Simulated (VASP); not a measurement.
A run of VASP 6.6.1:

File INCAR:

```
SYSTEM = ZnGeP2
PREC = Accurate
ENCUT = 500
EDIFF = 1E-6
ISMEAR = -1
SIGMA = 0.02
LREAL = .False.
LASPH = .True.
NELM = 120
ALGO = Normal
ISIF = 2
LWAVE = .False.
LCHARG = .False.
GGA = PE
NBANDS = 46
GGA_COMPAT = .False.
```

Contents of KPOINTS:

```
Automatic mesh
0
Gamma
  6 6 6
  0 0 0
```

The input POSCAR:

```
ZnGeP2
1.0
   -2.7500549865      2.7500549865      5.4211467255
    2.7500549865     -2.7500549865      5.4211467255
    2.7500549865      2.7500549865     -5.4211467255
Zn Ge P
2 2 4
Direct
    0.0000000000      0.0000000000      0.0000000000
    0.7500000000      0.2500000000      0.5000000000
    0.5000000000      0.5000000000      0.0000000000
    0.2500000000      0.7500000000      0.5000000000
    0.3750000000      0.3783565515      0.5033565515
    0.6216434485      0.1250000000      0.9966434485
    0.8750000000      0.8716434485      0.4966434485
    0.1283565515      0.6250000000      0.0033565515
```

Potentials or basis: VASP PAW PBE potentials, release 64 (Zn, Ge_d, P).

Launch:

```bash
$ cat potpaw_PBE.64/Zn/POTCAR potpaw_PBE.64/Ge_d/POTCAR potpaw_PBE.64/P/POTCAR > POTCAR
$ mpirun -np 1 vasp_std > vasp.out
```

Hardware: 1 thread of AMD EPYC 9755 128-Core Processor, with other jobs on the host.

Question: How long does it take, and how much memory?

Answer: Run time: 11 min on 1 thread of AMD EPYC 9755 128-Core Processor (shared host), peak memory 0.41 GiB. Counts: scf iterations 15, k points 30.
